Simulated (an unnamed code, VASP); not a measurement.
# One calculation of HfTa4F, two programs

Contents of INCAR:

```
SYSTEM = HfTa4F
ALGO = Normal ; EDIFF = 1E-6
EDIFFG = -0.04 ; ENCUT = 600
GGA = PE ; IBRION = 2
ISIF = 3 ; ISMEAR = 0
LASPH = .TRUE. ; LCHARG = .FALSE.
LREAL = .FALSE. ; LWAVE = .FALSE.
NELM = 80 ; NSW = 90
PREC = Accurate ; SIGMA = 0.1
```

File KPOINTS:

```
k-points
0
G
  4 4 4
  0 0 0
```

POSCAR

```
HfTa4F
1.0
   -2.9875685800      2.9875685800      3.0136688800
    2.9875685800     -2.9875685800      3.0136688800
    2.9875685800      2.9875685800     -3.0136688800
Hf Ta F
1 4 1
Direct
    0.5000000000      0.5000000000      0.0000000000
    0.5000000000      0.5000000000      0.5000000000
    0.0000000000      0.0000000000      0.5000000000
    0.5000000000      0.0000000000      0.0000000000
    0.0000000000      0.5000000000      0.0000000000
    0.0000000000      0.0000000000      0.0000000000
```

Input for the unnamed code:

```yaml
crystal:
  lattice:
    - [-2.98756858, 2.98756858, 3.01366888]
    - [2.98756858, -2.98756858, 3.01366888]
    - [2.98756858, 2.98756858, -3.01366888]
  atoms:
    - { symbol: Hf, position: [0.5, 0.5, 0.0] }
    - { symbol: Ta, position: [0.5, 0.5, 0.5] }
    - { symbol: Ta, position: [0.0, 0.0, 0.5] }
    - { symbol: Ta, position: [0.5, 0.0, 0.0] }
    - { symbol: Ta, position: [0.0, 0.5, 0.0] }
    - { symbol: F, position: [0.0, 0.0, 0.0] }
basis:
  ecutwfc: 420
kpoints:
  mp_grid: { grid: [4, 4, 4] }
hamiltonian:
  xc: pbe
scf:
  occupations: { method: gaussian, width: 0.1 }
  lower_state_search: "off"
output:
  forces: true
  stress: true
  eigenvalues: true
relax:
  adjacent_minimum: "off"
  f_tol: 0.04
  max_steps: 70
  cell: { stress_tol: 0.4 }
```

Alike in both runs: task relaxation of cell and atoms; functional PBE; k mesh 4 × 4 × 4; occupations gaussian, width 0.1 eV; no spin polarisation.

|  | VASP | unnamed code |
| --- | --- | --- |
| version | VASP 6.6.1 | unnamed code |
| potentials or method | VASP PAW PBE potentials, release 64 (Hf_pv, Ta_pv, F), cutoff 600 eV | scalar-relativistic, plane waves, PAW |
| valence electrons in the cell | 61 | 85 |

The unnamed code gave:

| Quantity | Value |
| --- | --- |
| gap on the k mesh at the Fermi level, each at its own relaxed structure (eV) | none |
| relaxed volume (Å³/atom) | 21.06 |
| relaxed cell length with the largest relative difference (Å) | 5.703 |

Task: Which values does VASP return?

Result: gap on the k mesh at the Fermi level, each at its own relaxed structure (eV): none; relaxed volume (Å³/atom): 20.76; relaxed cell length with the largest relative difference (Å): 5.634.

A gap of «none» marks a metal or a gap that the smearing closes. VASP's potentials hold 61 valence electrons a cell and the unnamed code's 85, so a difference there can come from the potentials and not from the codes.

The k mesh is coarse, so the values compare programs but aren't converged. Neither program's run includes spin-orbit coupling. Noted on VASP's run: the volume moved by over 15 %.

Run times:

|  | unnamed code | VASP |
| --- | --- | --- |
| wall time | 86 s | not given |
| run on | 1 thread | 1 core |
| processor | Arm Neoverse V1 | Intel Xeon 6975P-C (Granite Rapids) |
| launch command | `dft run input.yaml --threads 1 --pin off --max-ram 2560MiB --backend cpu --events-out ev --progress --plain --runs-dir out` | `mpirun -np 1 vasp_std > vasp.out` |

Each run was timed once on a host shared with other jobs, which can slow it. The unnamed code's time covers its whole relaxation, of 15 steps. The unnamed code was a development build. These times show the scale of the cost.
